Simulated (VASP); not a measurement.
# AlCo (P4mm) in VASP: notebook

Runs on AlCo. Level: PBEsol. Tasks: single point.

Program: VASP 6.6.1. These are calculated values, not measurements. Logs are shortened: lines on timing, memory, paths and dates and some standing lists are left out, and cuts for length are marked.

## 1. The cell of the first run

Symmetry: P4mm, No. 99, tetragonal system. Conventional cell: a = 2.819 Å, b = 2.819 Å, c = 2.819 Å, α = 90.00°, β = 90.00°, γ = 90.00°. Within 3.0 Å of Al (site symmetry 4mm) lie 8 Co at 2.28 to 2.63 Å and 6 Al at 2.82 Å. Within 3.0 Å of Co (site symmetry 4mm) lie 8 Al at 2.28 to 2.63 Å and 6 Co at 2.82 Å.

## 2. Single point, PBEsol (all Co atoms moved -0.300 Å, as atom 2 along Cartesian [1 0 0])

The input, INCAR:

```
  PREC = Accurate
  ENCUT = 520
  EDIFF = 1E-6
  ISMEAR = 0
  SIGMA = 0.15
  LREAL = False
  LASPH = True
  NELM = 100
  ALGO = Normal
  ISIF = 2
  LWAVE = False
  LCHARG = True
  GGA = PS
  LELF = True
  LVHAR = True
  NBANDS = 13
```

The input, KPOINTS:

```
regular mesh
0
Gamma
  16 16 16
```

The input, POSCAR:

```
AlCo
1.0
    2.8194032100      0.0000000000      0.0000000000
    0.0000000000      2.8194032100      0.0000000000
    0.0000000000      0.0000000000      2.8194032100
Al Co
1 1
Direct
    0.0000000000      0.0000000000      0.0000000000
    0.3935945029      0.5000000000      0.5000000000
```

Potentials or basis: VASP PAW PBE potentials, release 64 (Al, Co).

Run with:

```sh
$ cat potpaw_PBE.64/Al/POTCAR potpaw_PBE.64/Co/POTCAR > POTCAR
$ mpirun -np 1 vasp_std > vasp.out
```

OUTCAR:

```text
PREC = Accurate
   ENCUT = 520
   EDIFF = 1E-6
   ISMEAR = 0
   LREAL = False
   LASPH = True
   NELM = 100
   ISIF = 2
   GGA = PS

 ion  position               nearest neighbor table
   1  0.000  0.000  0.000-   2 2.28   2 2.28   2 2.28   2 2.28   2 2.63   2 2.63   2 2.63   2 2.63

   2  0.394  0.500  0.500-   1 2.28   1 2.28   1 2.28   1 2.28   1 2.63   1 2.63   1 2.63   1 2.63

  LATTYP: Found a simple cubic cell.
 ALAT       =     2.8194032100

  Lattice vectors:

 A1 = (   2.8194032100,   0.0000000000,   0.0000000000)
 A2 = (   0.0000000000,   2.8194032100,   0.0000000000)
 A3 = (   0.0000000000,   0.0000000000,   2.8194032100)

Analysis of symmetry for initial positions (statically):
=====================================================================
 Subroutine PRICEL returns:
 Original cell was already a primitive cell.

 Routine SETGRP: Setting up the symmetry group for a
 simple cubic supercell.

 Subroutine GETGRP returns: Found  8 space group operations
 (whereof  8 operations were pure point group operations)
 out of a pool of 48 trial point group operations.

The static configuration has the point symmetry C_4v.

Analysis of symmetry for dynamics (positions and initial velocities):
=====================================================================
 Subroutine PRICEL returns:
 Original cell was already a primitive cell.

 Routine SETGRP: Setting up the symmetry group for a
 simple cubic supercell.

 Subroutine GETGRP returns: Found  8 space group operations
 (whereof  8 operations were pure point group operations)
 out of a pool of 48 trial point group operations.

The dynamic configuration has the point symmetry C_4v.

 Subroutine INISYM returns: Found  8 space group operations
 (whereof  8 operations are pure point group operations),
 and found     1 'primitive' translations

----------------------------------------------------------------------------------------

                                     Primitive cell

  volume of cell :      22.4115

  direct lattice vectors                    reciprocal lattice vectors
     2.819403210  0.000000000  0.000000000     0.354684990  0.000000000  0.000000000
     0.000000000  2.819403210  0.000000000     0.000000000  0.354684990  0.000000000
     0.000000000  0.000000000  2.819403210     0.000000000  0.000000000  0.354684990

  length of vectors
     2.819403210  2.819403210  2.819403210     0.354684990  0.354684990  0.354684990

  position of ions in fractional coordinates (direct lattice)
     0.000000000  0.000000000  0.000000000
[... 83 lines left out ...]
   NFREE  =      0    steps in history (QN), initial steepest desc. (CG)
   ISIF   =      2    stress and relaxation
   ISYM   =      2    0-nonsym 1-usesym 2-fastsym
   POTIM  = 0.5000    time-step for ionic-motion
   TEBEG  =    0.0;   TEEND  =   0.0 temperature during run
   PSTRESS=    0.0 pullay stress
   NELECT =      12.0000    total number of electrons
   NUPDOWN=      -1.0000    fix difference up-down
   EMIN   =  10.00;   EMAX   =-10.00  energy-range for DOS
   EFERMI =   0.00;   METHOD = LEGACY
   ISMEAR =     0;   SIGMA  =   0.15  broadening in eV -4-tet -1-fermi 0-gaus
   EFERMI_NEDOS =   21; number of points for ismear=-14 and -15
   IALGO  =     38    algorithm
   IMIX   =      4    mixing-type and parameters
     AMIX     =   0.40;   BMIX     =  1.00
     AMIX_MAG =   1.60;   BMIX_MAG =  1.00
  volume/ion in A,a.u.               =      11.21        75.62
  Fermi-wavevector in a.u.,A,eV,Ry     =   1.329366  2.512138 24.044423  1.767215
  Thomas-Fermi vector in A             =   2.458534
   LORBIT       =      0    0 simple, 1 ext, 2 COOP (PROOUT), +10 PAW based schemes
   GGA     = PS    functional components
   LHFCALC =     F    Hartree Fock is set to
   AEXX    =    0.0000 exact exchange contribution
   IVDW    =     0    specifies the selected vdW correction
   LEPSILON=     F    determine dielectric tensor
   LRPA    =     F    only Hartree local field effects (RPA)
 non-spin polarized calculation
 Gauss-broadening in eV      SIGMA  =   0.15
  energy-cutoff  :      520.00
  volume of cell :       22.41
 maximum number of plane-waves:       624
 NGX is ok and might be reduce to    24
   NGX = 11   NGY = 11   NGZ = 11

 number of electron      11.9999997 magnetization

 Free energy of the ion-electron system (eV)
  ---------------------------------------------------
  ext. energy  EPLUGINS =         0.00000000
  ---------------------------------------------------
  free energy    TOTEN  =       -12.72659408 eV

  energy without entropy =      -12.71739144  energy(sigma->0) =      -12.72199276

 E-fermi :  10.8313     XC(G=0): -12.5192

 val. band max:       10.8286150788   @ k =   0.1875   0.5000   0.4375
 cond. band min:      10.8328994183   @ k =   0.5000   0.3750   0.2500
 fundamental gap:      0.0042843395
 Fermi energy:        10.8313037959

 k-point     1 :       0.0000    0.0000    0.0000
  band No.  band energies     occupation
      1      -0.3863      2.00000
      2       7.5940      2.00000
      3       7.7235      2.00000
      4       9.8776      2.00000
      5       9.9949      2.00000
      6       9.9949      2.00000
      7      17.0203      0.00000
      8      17.0506      0.00000
      9      17.0506      0.00000
     10      19.9035      0.00000
     11      20.0109      0.00000
     12      25.9646      0.00000
     13      32.0173      0.00000
[... 354 lines left out ...]
  band No.  band energies     occupation
      1       0.3661      2.00000
      2       7.5148      2.00000
      3       7.8785      2.00000
      4       9.4894      2.00000
      5       9.6905      2.00000
      6       9.9906      2.00000
      7      13.6260      0.00000
      8      17.0037      0.00000
      9      18.3760      0.00000
     10      20.3089      0.00000
     11      22.9187      0.00000
     12      27.9177      0.00000
     13      28.1703      0.00000

 [... further k-points ...]
[... 5 lines left out ...]
  --------------------------------------------------------------------------------------
  -------------------------------------------------------------------------------------
  Total        0.5411722      1.4207887      1.4207887      0.0000000      0.0000000      0.0000000
  in kB       38.6878425    101.5707150    101.5707150      0.0000000      0.0000000      0.0000000
  external PRESSURE =      80.6097575 kB  Pullay stress =       0.0000000 kB

 VOLUME and BASIS-vectors are now :
 -----------------------------------------------------------------------------
  energy-cutoff  :      520.00
  volume of cell :       22.41
      direct lattice vectors                 reciprocal lattice vectors
     2.819403210  0.000000000  0.000000000     0.354684990  0.000000000  0.000000000
     0.000000000  2.819403210  0.000000000     0.000000000  0.354684990  0.000000000
     0.000000000  0.000000000  2.819403210     0.000000000  0.000000000  0.354684990

 POSITION                                       TOTAL-FORCE (eV/Angst)
 -----------------------------------------------------------------------------------
      0.00000      0.00000      0.00000        -2.377856      0.000000      0.000000
      1.10970      1.40970      1.40970         2.377856      0.000000     -0.000000
 -----------------------------------------------------------------------------------
    total drift:                                0.000109      0.000000     -0.000002

  FREE ENERGIE OF THE ION-ELECTRON SYSTEM (eV)
  ---------------------------------------------------
  free  energy   TOTEN  =       -12.7265940836 eV

  energy  without entropy=      -12.7173914439  energy(sigma->0) =      -12.72199276
```

OSZICAR:

```text
N       E                     dE             d eps       ncg     rms          rms(c)
DAV:   1     0.364912617127E+02    0.36491E+02   -0.52063E+03 10642   0.980E+02
DAV:   2    -0.128675935548E+02   -0.49359E+02   -0.45149E+02 10945   0.175E+02
DAV:   3    -0.145216378693E+02   -0.16540E+01   -0.16419E+01 12858   0.371E+01
DAV:   4    -0.145465155423E+02   -0.24878E-01   -0.24871E-01 12323   0.414E+00
DAV:   5    -0.145473608538E+02   -0.84531E-03   -0.84529E-03 13146   0.823E-01    0.133E+01
DAV:   6    -0.170283775340E+02   -0.24810E+01   -0.59318E+01 12240   0.992E+01    0.168E+01
DAV:   7    -0.127832254798E+02    0.42452E+01   -0.28118E+01 12475   0.635E+01    0.199E+00
DAV:   8    -0.127414282595E+02    0.41797E-01   -0.18532E-01 12278   0.327E+00    0.112E+00
DAV:   9    -0.127269368570E+02    0.14491E-01   -0.25606E-02 14041   0.185E+00    0.281E-01
DAV:  10    -0.127266483609E+02    0.28850E-03   -0.70806E-04 13078   0.249E-01    0.151E-01
DAV:  11    -0.127265969829E+02    0.51378E-04   -0.93176E-05 12790   0.620E-02    0.410E-02
DAV:  12    -0.127265942767E+02    0.27063E-05   -0.93352E-06 13163   0.317E-02    0.143E-02
DAV:  13    -0.127265940836E+02    0.19307E-06   -0.25350E-07  7665   0.457E-03
   1 F= -.12726594E+02 E0= -.12721993E+02  d E =-.920264E-02
```

Run time: 2.4 min. Hardware: 1 thread of Intel Xeon 8259CL, shared host; peak memory 0.24 GiB.

Results:

```yaml
Free_energy: -12.7266 eV
Pressure: 8.1 GPa
Largest_force: 2.378 eV/Å
Band_gap_on_the_k_mesh: zero (bands 6 and 7 overlap by 2.50 eV)
```

Forces in eV/Å, atoms in the order of the input:
```
Al  -2.378  0.000  0.000
Co   2.378  0.000  0.000
```

Stress tensor (GPa, compression positive):
```
 3.87  0.00  0.00
 0.00 10.16  0.00
 0.00  0.00 10.16
```

Levels at points of the mesh, in eV from the Fermi level:
```
           k point  band 2  band 3  band 4  band 5  band 6  band 7  band 8  band 9  band 10  band 11
(0.00, 0.00, 0.00)   -3.24   -3.11   -0.95   -0.84   -0.84    6.19    6.22    6.22     9.07     9.18
(0.50, 0.00, 0.00)   -6.48   -2.65   -1.73   -1.73   -0.84    0.27    8.77   10.58    10.58    12.28
(0.00, 0.50, 0.00)   -6.72   -2.55   -1.89   -1.73   -0.74    0.15    8.68   10.90    11.31    11.40
(0.50, 0.50, 0.00)   -3.56   -2.69   -2.31   -1.68   -1.53   -0.26    2.56    3.63    13.32    15.95
(0.00, 0.50, 0.50)   -3.05   -2.83   -2.83   -1.33   -1.33   -0.29    2.44    3.61    13.64    14.59
(0.50, 0.50, 0.50)   -3.99   -3.99   -0.26   -0.20    2.21    2.21    2.60    3.82     5.77     5.77
```

Caveat: the cell differs from its parent crystal (all Co atoms moved -0.300 Å, as atom 2 along Cartesian [1 0 0]); the cell stands under pressure; the PAW data sets were made with another functional, which shifts forces and pressure a little; the run has no spin polarisation. Spin polarisation is off, so any magnetic state and its effect on volume and gap are missing.

(Part 1 of 2 ends here.)
